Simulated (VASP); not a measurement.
# BeGeSb2 (P3m1) in VASP: notebook, part 2 of 2

VASP 6.6.1. The steps go on from the part before.

## 3. Single point, PBEsol

The input, INCAR:

```
  ALGO = Normal
  EDIFF = 1E-6
  ENCUT = 600
  GGA = PS
  GGA_COMPAT = F
  ISIF = 2
  ISMEAR = -1
  LASPH = T
  LCHARG = T
  LELF = T
  LREAL = F
  LVHAR = T
  LWAVE = F
  NBANDS = 21
  NELM = 120
  PREC = Accurate
  SIGMA = 0.02
```

The input, KPOINTS:

```
k-points
0
Gamma
  5 5 5
```

The input, POSCAR:

```
BeGeSb2
1.0
    4.1402637509      0.0000000000      0.0000000000
   -2.0701318755      3.5855735867      0.0000000000
    0.0000000000      0.0000000000      6.8599833423
Be Ge Sb
1 1 2
Direct
    0.3333333333      0.6666666667     -0.0224464889
    0.6666666667      0.3333333333      0.5215349370
    0.3333333333      0.6666666667      0.3465829828
    0.6666666667      0.3333333333      0.9043285691
```

Potentials or basis: VASP PAW PBE potentials, release 64 (Be, Ge_d, Sb).

Command:

```bash
> cat potpaw_PBE.64/Be/POTCAR potpaw_PBE.64/Ge_d/POTCAR potpaw_PBE.64/Sb/POTCAR > POTCAR
> mpirun -np 1 vasp_std > vasp.out
```

OUTCAR:

```text
EDIFF = 1E-6
   ENCUT = 600
   GGA = PS
   ISIF = 2
   ISMEAR = -1
   LASPH = T
   LREAL = F
   NELM = 120
   PREC = Accurate

 ion  position               nearest neighbor table
   1  0.333  0.667  0.978-   4 2.44   4 2.44   4 2.44   3 2.53
   2  0.667  0.333  0.522-   4 2.63   3 2.67   3 2.67   3 2.67
   3  0.333  0.667  0.347-   1 2.53   2 2.67   2 2.67   2 2.67
   4  0.667  0.333  0.904-   1 2.44   1 2.44   1 2.44   2 2.63

  LATTYP: Found a hexagonal cell.
 ALAT       =     4.1402637509
 C/A-ratio  =     1.6568952499

  Lattice vectors:

 A1 = (   4.1402637509,   0.0000000000,   0.0000000000)
 A2 = (  -2.0701318755,   3.5855735867,   0.0000000000)
 A3 = (   0.0000000000,   0.0000000000,   6.8599833423)

Analysis of symmetry for initial positions (statically):
=====================================================================
 Subroutine PRICEL returns:
 Original cell was already a primitive cell.

 Routine SETGRP: Setting up the symmetry group for a
 hexagonal supercell.

 Subroutine GETGRP returns: Found  6 space group operations
 (whereof  6 operations were pure point group operations)
 out of a pool of 24 trial point group operations.

The static configuration has the point symmetry C_3v.

Analysis of symmetry for dynamics (positions and initial velocities):
=====================================================================
 Subroutine PRICEL returns:
 Original cell was already a primitive cell.

 Routine SETGRP: Setting up the symmetry group for a
 hexagonal supercell.

 Subroutine GETGRP returns: Found  6 space group operations
 (whereof  6 operations were pure point group operations)
 out of a pool of 24 trial point group operations.

The dynamic configuration has the point symmetry C_3v.

 Subroutine INISYM returns: Found  6 space group operations
 (whereof  6 operations are pure point group operations),
 and found     1 'primitive' translations
[... 109 lines left out ...]
   EFERMI_NEDOS =   21; number of points for ismear=-14 and -15
   IALGO  =     38    algorithm
   IMIX   =      4    mixing-type and parameters
     AMIX     =   0.40;   BMIX     =  1.00
     AMIX_MAG =   1.60;   BMIX_MAG =  1.00
  volume/ion in A,a.u.               =      25.46       171.81
  Fermi-wavevector in a.u.,A,eV,Ry     =   1.038555  1.962584 14.675188  1.078596
  Thomas-Fermi vector in A             =   2.173044
   LORBIT       =      0    0 simple, 1 ext, 2 COOP (PROOUT), +10 PAW based schemes
   GGA     = PS    functional components
   LHFCALC =     F    Hartree Fock is set to
   AEXX    =    0.0000 exact exchange contribution
   IVDW    =     0    specifies the selected vdW correction
   LEPSILON=     F    determine dielectric tensor
   LRPA    =     F    only Hartree local field effects (RPA)
 non-spin polarized calculation
  energy-cutoff  :      600.00
  volume of cell :      101.84
 maximum number of plane-waves:      3418
 NGX is ok and might be reduce to    36
   NGX = 17   NGY = 17   NGZ = 27

 number of electron      25.9999994 magnetization

 Free energy of the ion-electron system (eV)
  ---------------------------------------------------
  ext. energy  EPLUGINS =         0.00000000
  ---------------------------------------------------
  free energy    TOTEN  =       -17.52675673 eV

  energy without entropy =      -17.52563964  energy(sigma->0) =      -17.52619818

 E-fermi :   5.1790     XC(G=0):  -9.3081

 val. band max:        5.1401287261   @ k =   0.0000   0.4000   0.4000
 cond. band min:       5.2948108408   @ k =   0.0000   0.4000   0.2000
 fundamental gap:      0.1546821147
 Fermi energy:         5.1789502355

 k-point     1 :       0.0000    0.0000    0.0000
  band No.  band energies     occupation
      1     -19.6927      2.00000
      2     -19.6927      2.00000
      3     -19.6744      2.00000
      4     -19.6659      2.00000
      5     -19.6659      2.00000
      6      -7.0730      2.00000
[... 445 lines left out ...]
     20      12.0716      0.00000
     21      12.9656      0.00000

------------------------ aborting loop because EDIFF is reached ----------------------------------------

  FORCE on cell =-STRESS in cart. coord.  units (eV):
  Direction    XX          YY          ZZ          XY          YZ          ZX
  --------------------------------------------------------------------------------------
  -------------------------------------------------------------------------------------
  Total       -0.4188398     -0.4188398     -0.5829444      0.0000000      0.0000000     -0.0000000
  in kB       -6.5894447     -6.5894447     -9.1712383      0.0000000      0.0000000     -0.0000000
  external PRESSURE =      -7.4500426 kB  Pullay stress =       0.0000000 kB

 VOLUME and BASIS-vectors are now :
 -----------------------------------------------------------------------------
  energy-cutoff  :      600.00
  volume of cell :      101.84
      direct lattice vectors                 reciprocal lattice vectors
     4.140263751  0.000000000  0.000000000     0.241530506  0.139447703  0.000000000
    -2.070131875  3.585573587  0.000000000     0.000000000  0.278895406  0.000000000
     0.000000000  0.000000000  6.859983342     0.000000000  0.000000000  0.145772949

 POSITION                                       TOTAL-FORCE (eV/Angst)
 -----------------------------------------------------------------------------------
     -0.00000      2.39038      6.70600         0.000000      0.000000      0.045533
      2.07013      1.19519      3.57772         0.000000     -0.000000     -0.015954
     -0.00000      2.39038      2.37755         0.000000     -0.000000     -0.177673
      2.07013      1.19519      6.20368        -0.000000      0.000000      0.148095
 -----------------------------------------------------------------------------------
    total drift:                                0.000000      0.000000      0.000192

  FREE ENERGIE OF THE ION-ELECTRON SYSTEM (eV)
  ---------------------------------------------------
  free  energy   TOTEN  =       -17.5267567313 eV

  energy  without entropy=      -17.5256396360  energy(sigma->0) =      -17.52619818
```

Wall time 50 s (1 thread of Intel Xeon 8481C, shared host); peak memory 0.28 GiB.

Results:

* Free energy: -17.5268 eV
* Pressure: -0.7 GPa
* Largest force: 0.178 eV/Å
* Band gap on the k mesh: zero (bands 13 and 14 overlap by 0.53 eV)

Forces in eV/Å, atoms in the order of the input:
```
Be   0.000  0.000  0.046
Ge   0.000  0.000 -0.016
Sb   0.000  0.000 -0.178
Sb   0.000  0.000  0.148
```

Caveat: the PAW data sets were made with another functional, which shifts forces and pressure a little; spin-orbit coupling is left out, which moves the levels of the heavy elements.

The gap in the log of VASP goes by the Fermi energy; the results here count the filled bands.